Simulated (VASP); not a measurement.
# ZnIr (P-6m2) in VASP: further runs

The runs below take ZnIr through single point, with LDA.

Program: VASP 6.6.1. These are calculated values, not measurements. Logs are shortened: lines on timing, memory, paths and dates and some standing lists are left out, and cuts for length are marked.

## Step 1: The cell of the first run

The structure is hexagonal, space group P-6m2 (No. 187). The conventional cell has a = 2.777 Å, b = 2.777 Å, c = 4.164 Å, α = 90.00°, β = 90.00°, γ = 120.00°. Zn (site symmetry -6m2) has 6 Ir at 2.63 Å and 6 Zn at 2.78 Å within 3.5 Å. Within 3.5 Å of Ir (site symmetry -6m2) lie 6 Zn at 2.63 Å and 6 Ir at 2.78 Å.

## Step 2: Single point, LDA, collinear spin

INCAR

```
SYSTEM = ZnIr
ALGO = Normal
EDIFF = 1E-6
ENCUT = 560
GGA_COMPAT = .FALSE.
ISIF = 2
ISMEAR = -1
ISPIN = 2
LASPH = .TRUE.
LCHARG = .FALSE.
LMAXMIX = 4
LORBIT = 11
LREAL = .FALSE.
LWAVE = .FALSE.
MAGMOM = 0 0.8
NBANDS = 26
NELM = 200
PREC = Accurate
SIGMA = 0.03
```

KPOINTS

```
k-points
0
G
  14 14 8
  0 0 0
```

POSCAR

```
ZnIr
1.0
    2.7771790596      0.0000000000      0.0000000000
   -1.3885895298      2.4051076165      0.0000000000
    0.0000000000      0.0000000000      4.1638620700
Zn Ir
1 1
Direct
    0.6666666667      0.3333333333      0.5000000000
    0.0000000000      0.0000000000      0.0000000000
```

Potentials or basis: VASP PAW LDA potentials, release 64 (Zn, Ir_sv_GW).

Launch:

```console
> cat potpaw_LDA.64/Zn/POTCAR potpaw_LDA.64/Ir_sv_GW/POTCAR > POTCAR
> mpirun -np 1 vasp_std > vasp.out
```

OUTCAR:

```text
SYSTEM = ZnIr
   EDIFF = 1E-6
   ENCUT = 560
   ISIF = 2
   ISMEAR = -1
   ISPIN = 2
   LASPH = .TRUE.
   LORBIT = 11
   LREAL = .FALSE.
   NELM = 200
   PREC = Accurate

 ion  position               nearest neighbor table
   1  0.667  0.333  0.500-   2 2.63   2 2.63   2 2.63   2 2.63   2 2.63   2 2.63
   2  0.000  0.000  0.000-   1 2.63   1 2.63   1 2.63   1 2.63   1 2.63   1 2.63

  LATTYP: Found a hexagonal cell.
 ALAT       =     2.7771790596
 C/A-ratio  =     1.4993135050

  Lattice vectors:

 A1 = (   2.7771790596,   0.0000000000,   0.0000000000)
 A2 = (  -1.3885895298,   2.4051076165,   0.0000000000)
 A3 = (   0.0000000000,   0.0000000000,   4.1638620700)

Analysis of symmetry for initial positions (statically):
=====================================================================
 Subroutine PRICEL returns:
 Original cell was already a primitive cell.

 Routine SETGRP: Setting up the symmetry group for a
 hexagonal supercell.

 Subroutine GETGRP returns: Found 12 space group operations
 (whereof 12 operations were pure point group operations)
 out of a pool of 24 trial point group operations.

The static configuration has the point symmetry D_3h.

Analysis of symmetry for dynamics (positions and initial velocities):
=====================================================================
 Subroutine PRICEL returns:
 Original cell was already a primitive cell.

 Routine SETGRP: Setting up the symmetry group for a
 hexagonal supercell.

 Subroutine GETGRP returns: Found 12 space group operations
 (whereof 12 operations were pure point group operations)
 out of a pool of 24 trial point group operations.

The dynamic configuration has the point symmetry D_3h.

Analysis of structural, dynamic, and magnetic symmetry:
=====================================================================
 Subroutine PRICEL returns:
 Original cell was already a primitive cell.

 Routine SETGRP: Setting up the symmetry group for a
 hexagonal supercell.

 Subroutine GETGRP returns: Found 12 space group operations
 (whereof 12 operations were pure point group operations)
 out of a pool of 24 trial point group operations.

The overall configuration has the point symmetry D_3h.

 Subroutine INISYM returns: Found 12 space group operations
 (whereof 12 operations are pure point group operations),
 and found     1 'primitive' translations

----------------------------------------------------------------------------------------

                                     Primitive cell

  volume of cell :      27.8122

  direct lattice vectors                    reciprocal lattice vectors
     2.777179060  0.000000000  0.000000000     0.360077611  0.207890905  0.000000000
    -1.388589530  2.405107617  0.000000000     0.000000000  0.415781811  0.000000000
     0.000000000  0.000000000  4.163862070     0.000000000  0.000000000  0.240161654

  length of vectors
     2.777179060  2.777179060  4.163862070     0.415781811  0.415781811  0.240161654

  position of ions in fractional coordinates (direct lattice)
     0.666666667  0.333333333  0.500000000
     0.000000000  0.000000000  0.000000000

  ion indices of the primitive-cell ions
   primitive index   ion index
                 1           1
                 2           2

----------------------------------------------------------------------------------------

 KPOINTS: k-points

Automatic generation of k-mesh.
 Grid dimensions read from file:
 generate k-points for:   14   14    8

 Generating k-lattice:

  Cartesian coordinates                     Fractional coordinates (reciprocal lattice)
     0.025719829  0.014849350  0.000000000     0.071428571  0.000000000  0.000000000
     0.000000000  0.029698701  0.000000000     0.000000000  0.071428571  0.000000000
     0.000000000  0.000000000  0.030020207     0.000000000  0.000000000  0.125000000

  Length of vectors
     0.029698701  0.029698701  0.030020207

  Shift w.r.t. Gamma in fractional coordinates (k-lattice)
     0.000000000  0.000000000  0.000000000

 Subroutine IBZKPT returns following result:
 ===========================================

 Found    120 irreducible k-points:

 Following reciprocal coordinates:
            Coordinates               Weight
  0.000000  0.000000  0.000000      1.000000
  0.071429  0.000000  0.000000      6.000000
  0.142857 -0.000000  0.000000      6.000000
  0.214286 -0.000000  0.000000      6.000000
  0.285714  0.000000  0.000000      6.000000
  0.357143  0.000000  0.000000      6.000000
[... 16 lines left out ...]
  0.285714  0.285714  0.000000      6.000000
  0.357143  0.285714  0.000000      6.000000
 [... further k-points ...]
   k-points           NKPTS =    120   k-points in BZ     NKDIM =    120   number of bands    NBANDS=     26
   number of dos      NEDOS =    301   number of ions     NIONS =      2
   total plane-waves  NPLWV =  18432
   dimension x,y,z NGX =    24 NGY =   24 NGZ =   32
   dimension x,y,z NGXF=    48 NGYF=   48 NGZF=   64
   ions per type =               1   1
   NGX,Y,Z   is equivalent  to a cutoff of  14.37, 14.37, 12.78 a.u.
   NGXF,Y,Z  is equivalent  to a cutoff of  28.73, 28.73, 25.55 a.u.
 SYSTEM =  ZnIr
   PREC   = accura    normal or accurate (medium, high low for compatibility)
   ISTART =      0    job   : 0-new  1-cont  2-samecut
   ICHARG =      2    charge: 1-file 2-atom 10-const
   ISPIN  =      2    spin polarized calculation?
   LNONCOLLINEAR =      F non collinear calculations
   LSORBIT =      F    spin-orbit coupling
   LASPH  =      T    aspherical Exc in radial PAW
   ENCUT  =  560.0 eV  41.16 Ry    6.42 a.u.   5.36  5.36  8.03*2*pi/ulx,y,z
   NELM   =    200;   NELMIN=  2; NELMDL= -5     # of ELM steps
   EDIFF  = 0.1E-05   stopping-criterion for ELM
   LREAL  =      F    real-space projection
   EDIFFG = 0.1E-04   stopping-criterion for IOM
   NSW    =      0    number of steps for IOM
   IBRION =     -1    ionic relax: 0-MD 1-quasi-New 2-CG
   NFREE  =      0    steps in history (QN), initial steepest desc. (CG)
   ISIF   =      2    stress and relaxation
   ISYM   =      2    0-nonsym 1-usesym 2-fastsym
   POTIM  = 0.5000    time-step for ionic-motion
   TEBEG  =    0.0;   TEEND  =   0.0 temperature during run
   PSTRESS=    0.0 pullay stress
   NELECT =      29.0000    total number of electrons
   NUPDOWN=      -1.0000    fix difference up-down
   EMIN   =  10.00;   EMAX   =-10.00  energy-range for DOS
   EFERMI =   0.00;   METHOD = LEGACY
   ISMEAR =    -1;   SIGMA  =   0.03  broadening in eV -4-tet -1-fermi 0-gaus
   EFERMI_NEDOS =   21; number of points for ismear=-14 and -15
   IALGO  =     38    algorithm
   IMIX   =      4    mixing-type and parameters
     AMIX     =   0.40;   BMIX     =  1.00
     AMIX_MAG =   1.60;   BMIX_MAG =  1.00
  volume/ion in A,a.u.               =      13.91        93.84
  Fermi-wavevector in a.u.,A,eV,Ry     =   1.660081  3.137098 37.495869  2.755869
  Thomas-Fermi vector in A             =   2.747379
   LORBIT       =     11    0 simple, 1 ext, 2 COOP (PROOUT), +10 PAW based schemes
   GGA     = CA    functional components
   LHFCALC =     F    Hartree Fock is set to
   AEXX    =    0.0000 exact exchange contribution
   IVDW    =     0    specifies the selected vdW correction
   LEPSILON=     F    determine dielectric tensor
   LRPA    =     F    only Hartree local field effects (RPA)
 spin polarized calculation
  energy-cutoff  :      560.00
  volume of cell :       27.81
 maximum number of plane-waves:       869
 NGX is ok and might be reduce to    24

 number of electron      28.9999992 magnetization      -0.0001090

 number of electron      28.9999992 magnetization       0.0001481

 Free energy of the ion-electron system (eV)
  ---------------------------------------------------
  ext. energy  EPLUGINS =         0.00000000
  ---------------------------------------------------
  free energy    TOTEN  =       -13.11430391 eV

  energy without entropy =      -13.11262595  energy(sigma->0) =      -13.11346493

 E-fermi :   7.5618     XC(G=0): -13.6563

 val. band max:        7.5500537452   @ k =   0.0714   0.0000   0.2500
 cond. band min:       7.6077438826   @ k =   0.2857   0.0714   0.3750
 fundamental gap:      0.0576901373
 Fermi energy:         7.5618009931

 spin component 1

 k-point     1 :       0.0000    0.0000    0.0000
  band No.  band energies     occupation
      1     -84.0258      1.00000
      2     -40.9674      1.00000
      3     -40.9674      1.00000
      4     -40.9087      1.00000
      5      -2.9683      1.00000
      6      -0.3968      1.00000
[... 18 lines left out ...]
     25      29.4512      0.00000
     26      29.4512      0.00000
[... 644 lines left out ...]
      4     -40.8339      1.00000
      5      -0.0822      1.00000
      6       0.0403      1.00000
[... 18 lines left out ...]
     25      34.7696      0.00000
     26      35.4480      0.00000

 [... further k-points ...]

 spin component 2

 k-point     1 :       0.0000    0.0000    0.0000
  band No.  band energies     occupation
      1     -84.0261      1.00000
      2     -40.9675      1.00000
      3     -40.9675      1.00000
      4     -40.9089      1.00000
      5      -2.9683      1.00000
      6      -0.3968      1.00000
[... 18 lines left out ...]
     25      29.4512      0.00000
     26      29.4512      0.00000
[... 644 lines left out ...]
      4     -40.8340      1.00000
      5      -0.0822      1.00000
      6       0.0402      1.00000
[... 18 lines left out ...]
     25      34.7697      0.00000
     26      35.4481      0.00000

 [... further k-points ...]

------------------------ aborting loop because EDIFF is reached ----------------------------------------

  FORCE on cell =-STRESS in cart. coord.  units (eV):
  Direction    XX          YY          ZZ          XY          YZ          ZX
  --------------------------------------------------------------------------------------
  -------------------------------------------------------------------------------------
  Total       -1.6073593     -1.6073593     -1.4827999     -0.0000000     -0.0000000      0.0000000
  in kB      -92.5952715    -92.5952715    -85.4197702     -0.0000000     -0.0000000      0.0000000
  external PRESSURE =     -90.2034377 kB  Pullay stress =       0.0000000 kB

 VOLUME and BASIS-vectors are now :
 -----------------------------------------------------------------------------
  energy-cutoff  :      560.00
  volume of cell :       27.81
      direct lattice vectors                 reciprocal lattice vectors
     2.777179060  0.000000000  0.000000000     0.360077611  0.207890905  0.000000000
    -1.388589530  2.405107617  0.000000000     0.000000000  0.415781811  0.000000000
     0.000000000  0.000000000  4.163862070     0.000000000  0.000000000  0.240161654

 POSITION                                       TOTAL-FORCE (eV/Angst)
 -----------------------------------------------------------------------------------
      1.38859      0.80170      2.08193         0.000000     -0.000000      0.000000
      0.00000      0.00000      0.00000        -0.000000      0.000000      0.000000
 -----------------------------------------------------------------------------------
    total drift:                               -0.000000      0.000000      0.000000

  FREE ENERGIE OF THE ION-ELECTRON SYSTEM (eV)
  ---------------------------------------------------
  free  energy   TOTEN  =       -13.1143039082 eV

  energy  without entropy=      -13.1126259513  energy(sigma->0) =      -13.11346493

 total charge

# of ion       s       p       d       f       tot
--------------------------------------------------
    1        0.596   0.547   9.780   0.000  10.923
    2        3.763   6.084   6.401   0.013  16.260
--------------------------------------------------
tot          4.359   6.631  16.180   0.013  27.183

 magnetization (x)

# of ion       s       p       d       f       tot
--------------------------------------------------
    1        0.000   0.000  -0.000   0.000   0.000
    2        0.000   0.000  -0.000   0.000   0.000
--------------------------------------------------
tot          0.000   0.000  -0.000   0.000   0.000
```

Run time: 58 s. Hardware: 1 thread of Intel Xeon 6975P-C (Granite Rapids), shared host; peak memory 0.27 GiB.

What came out:

| Quantity | Value |
| --- | --- |
| Free energy | -13.1143 eV |
| Pressure | -9.0 GPa |
| Net moment | 0.00 μB per cell |
| Valence electrons inside the program's atomic spheres | Zn 10.92; Ir 16.26 |

Levels at points of the mesh, in eV from the Fermi level:
Spin up:
```
           k point  band 12  band 13  band 14  band 15  band 16  band 17
(0.00, 0.00, 0.00)    -2.70    -2.70    -0.69    -0.10    -0.10     5.50
(0.50, 0.00, 0.00)    -3.79    -2.01    -0.65     1.40     3.61     7.03
(0.00, 0.00, 0.50)    -3.30    -2.54    -2.54    -0.19    -0.19    11.68
(0.50, 0.00, 0.50)    -1.31    -1.30    -1.21     0.67     1.41     4.43
```
Spin down:
| k point | band 11 | band 12 | band 13 | band 14 | band 15 | band 16 | band 17 | band 18 |
| --- | --- | --- | --- | --- | --- | --- | --- | --- |
| (0.00, 0.00, 0.00) | -5.00 | -2.70 | -2.70 | -0.69 | -0.10 | -0.10 | 5.50 | 14.50 |
| (0.50, 0.00, 0.00) | -4.28 | -3.79 | -2.01 | -0.65 | 1.40 | 3.61 | 7.03 | 7.18 |
| (0.00, 0.00, 0.50) | -6.84 | -3.30 | -2.54 | -2.54 | -0.19 | -0.19 | 11.68 | 14.40 |
| (0.50, 0.00, 0.50) | -4.94 | -1.31 | -1.30 | -1.21 | 0.67 | 1.41 | 4.43 | 6.22 |

Caveat: the cell stands under tension; spin-orbit coupling is left out, which moves the levels of the heavy elements.

## Step 3: Single point, LDA, collinear spin

INCAR

```
SYSTEM = ZnIr
ALGO = Normal
EDIFF = 1E-6
ENCUT = 500
GGA_COMPAT = .False.
ISIF = 2
ISMEAR = -1
ISPIN = 2
LASPH = .True.
LCHARG = .False.
LMAXMIX = 4
LORBIT = 11
LREAL = .False.
LWAVE = .False.
MAGMOM = 0 0.75
NBANDS = 22
NELM = 200
NUPDOWN = 0.75
PREC = Accurate
SIGMA = 0.03
```

KPOINTS

```
k-points
0
Gamma
  14 14 8
  0 0 0
```

POSCAR is that of step 2.

Potentials or basis: VASP PAW LDA potentials, release 64 (Zn, Ir).

Launch:

```console
> cat potpaw_LDA.64/Zn/POTCAR potpaw_LDA.64/Ir/POTCAR > POTCAR
> mpirun -np 1 vasp_std > vasp.out
```

It took 76 s on 1 thread of Intel Xeon 8481C, shared host; peak memory 0.22 GiB.

Results (log left out):

```yaml
Free_energy: -12.3321 eV
Pressure: -5.9 GPa
Net_moment: 0.75 μB per cell
Site_moments: Zn +0.06; Ir +0.64 μB
Valence_electrons_inside_the_program's_atomic_spheres: Zn 10.93; Ir 8.31
```

Stress tensor (GPa, compression positive):
```
-7.30  0.00  0.00
 0.00 -7.30  0.00
 0.00  0.00 -3.12
```

Caveat: the cell stands under tension; spin-orbit coupling is left out, which moves the levels of the heavy elements; the total moment is fixed, so each spin has its own Fermi level and the state may be an excited one.
